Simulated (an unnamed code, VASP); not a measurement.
# Ga in VASP and in the unnamed code

```
CELL_PARAMETERS angstrom
2.21602 -3.74489 0.00000
2.21602 3.74489 0.00000
0.00000 0.00000 4.42636
ATOMIC_POSITIONS crystal
Ga 0.84402 0.15598 0.08471
Ga 0.65598 0.34402 0.58471
Ga 0.15598 0.84402 0.91529
Ga 0.34402 0.65598 0.41529
```

Alike in both runs: functional LDA; k mesh 10 × 10 × 10; occupations gaussian, width 0.1 eV; no spin polarisation.

The unnamed code relaxed the structure, and its values are those at the end. VASP's run is a single point on that final structure, the one shown.

|  | VASP | unnamed code |
| --- | --- | --- |
| version | VASP 6.6.1 | unnamed code |
| potentials or method | VASP PAW LDA potentials, release 64 (Ga_d) | scalar-relativistic, plane waves, PAW |
| plane-wave cutoff (eV) | 500 | 420 |
| valence electrons in the cell | 52 | 52 |

|  | VASP | unnamed code | unnamed code less VASP |
| --- | --- | --- | --- |
| gap on the k mesh at the Fermi level (eV) | none | none | - |
| pressure (GPa) | 0.2 | 0.0 | -0.18 |

LDA's correlation is that of Perdew and Zunger in VASP and of Perdew and Wang (1992) in the unnamed code. A gap of «none» marks a metal or a gap that the smearing closes.

Time and hardware:

- unnamed code: 45 s of wall time on 4 threads of an AMD EPYC 7R43 (Zen 3), started by `dft run input.yaml --threads 4 --pin off --max-ram 10240MiB --backend cpu --events-out ev --progress --plain --runs-dir out`.

Each time is that of a single run on a shared host, so it is rough. The unnamed code's time covers its whole relaxation, of 7 steps. The unnamed code was a development build. These times show the scale of the cost.
